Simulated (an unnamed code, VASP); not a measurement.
# Sc2SiSe: VASP beside the unnamed code

```
CELL_PARAMETERS angstrom
1.91741 1.10702 6.47284
-1.91741 1.10702 6.47284
0.00000 -2.21403 6.47284
ATOMIC_POSITIONS crystal
Sc 0.24588 0.24588 0.24588
Sc 0.75412 0.75412 0.75412
Si 0.50000 0.50000 0.50000
Se 0.00000 0.00000 0.00000
```

Alike in both runs: functional PBE; k mesh 12 × 12 × 12; occupations fermi-dirac, width 0.15 eV; no spin polarisation.

The unnamed code relaxed the structure, and its values are those at the end. VASP's run is a single point on that final structure, the one shown.

```csv
,VASP,unnamed code
version,VASP 6.6.1,unnamed code
potentials or method,"VASP PAW PBE potentials, release 64 (Sc_sv, Si, Se)","scalar-relativistic, plane waves, PAW"
plane-wave cutoff (eV),520,420
valence electrons in the cell,32,42
```

|  | VASP | unnamed code | unnamed code less VASP |
| --- | --- | --- | --- |
| gap on the k mesh at the Fermi level (eV) | none | none | - |
| pressure (GPa) | 0.2 | 0.0 | -0.17 |

A gap of «none» marks a metal or a gap that the smearing closes. The functional is the same, so the differences come from potentials, cutoffs and numerics. VASP's potentials hold 32 valence electrons a cell and the unnamed code's 42, so a difference there can come from the potentials and not from the codes.

Cost of the runs:

|  | VASP | unnamed code |
| --- | --- | --- |
| wall time | not given | 130 s |
| run on | 1 core | 1 thread |
| processor | Intel Xeon 6975P-C (Granite Rapids) | Arm Neoverse V2 |
| launch command | `mpirun -np 1 vasp_std > vasp.out` | `dft run input.yaml --threads 1 --pin off --max-ram 2560MiB --backend cpu --events-out ev --progress --plain --runs-dir out` |

Each run was timed once on a shared host, so it is rough. The unnamed code's time covers its whole relaxation, of 5 steps. The unnamed code was a development build.
